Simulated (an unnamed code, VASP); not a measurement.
## One calculation of CaO, two programs

The input INCAR:

```
SYSTEM = CaO
ALGO = Normal ; EDIFF = 1E-7
ENCUT = 520 ; GGA = PE
ISIF = 2 ; ISMEAR = 0
LASPH = .True. ; LCHARG = .True.
LELF = .True. ; LREAL = .False.
LVHAR = .True. ; LWAVE = .False.
NBANDS = 24 ; NELM = 80
PREC = Accurate ; SIGMA = 0.05
```

The input KPOINTS:

```
k-points
0
Gamma
  9 9 6
  0 0 0
```

POSCAR

```
CaO
1.0
    3.7414420755      0.0000000000      0.0000000000
   -1.8707210378      3.2401838842      0.0000000000
    0.0000000000      0.0000000000      5.0674091471
Ca O
2 2
Direct
    0.3333333333      0.6666666667      0.7500000000
    0.6666666667      0.3333333333      0.2500000000
    0.3333333333      0.6666666667      0.2500000000
    0.6666666667      0.3333333333      0.7500000000
```

Input for the unnamed code:

```yaml
crystal:
  lattice:
    - [3.7414420755, 0.0, 0.0]
    - [-1.8707210378, 3.2401838842, 0.0]
    - [0.0, 0.0, 5.0674091471]
  atoms:
    - { symbol: Ca, position: [0.3333333333, 0.6666666667, 0.75] }
    - { symbol: Ca, position: [0.6666666667, 0.3333333333, 0.25] }
    - { symbol: O, position: [0.3333333333, 0.6666666667, 0.25] }
    - { symbol: O, position: [0.6666666667, 0.3333333333, 0.75] }
basis:
  ecutwfc: 520.0
kpoints:
  mp_grid: { grid: [9, 9, 6] }
hamiltonian:
  xc: pbe
scf:
  occupations: { method: gaussian, width: 0.05 }
output:
  forces: true
  stress: true
  eigenvalues: true
```

Alike in both runs: task single point; functional PBE; k mesh 9 × 9 × 6; occupations gaussian, width 0.05 eV; no spin polarisation.

```csv
,VASP,unnamed code
version,VASP 6.6.1,unnamed code
potentials or method,"VASP PAW PBE potentials, release 64 (Ca_sv, O)","scalar-relativistic, plane waves, PAW"
plane-wave cutoff (eV),520,520
valence electrons in the cell,32,32
```

The unnamed code gave:

* gap on the k mesh at the Fermi level (eV): 3.66
* least direct gap on the mesh (eV): 3.66
* pressure (GPa): 10.7
* traceless stress, the component that is largest in VASP (GPa): -12.29

Task: Which values does VASP return?

Result: gap on the k mesh at the Fermi level (eV): 3.65; least direct gap on the mesh (eV): 3.65; pressure (GPa): 11.5; traceless stress, the component that is largest in VASP (GPa): -12.76.

With one functional, cell and mesh, what is left measures potentials, basis and numerics.

Run times:

- unnamed code: 7.1 s of wall time on 1 thread of an Arm Neoverse N1, started by `dft run input.yaml --threads 1 --pin off --max-ram 2048MiB --backend cpu --events-out ev --progress --plain --runs-dir out`.

Each run was timed once on a shared host, so it is rough. A time includes anything else that the run computed. The unnamed code was a development build. These times show the scale of the cost.
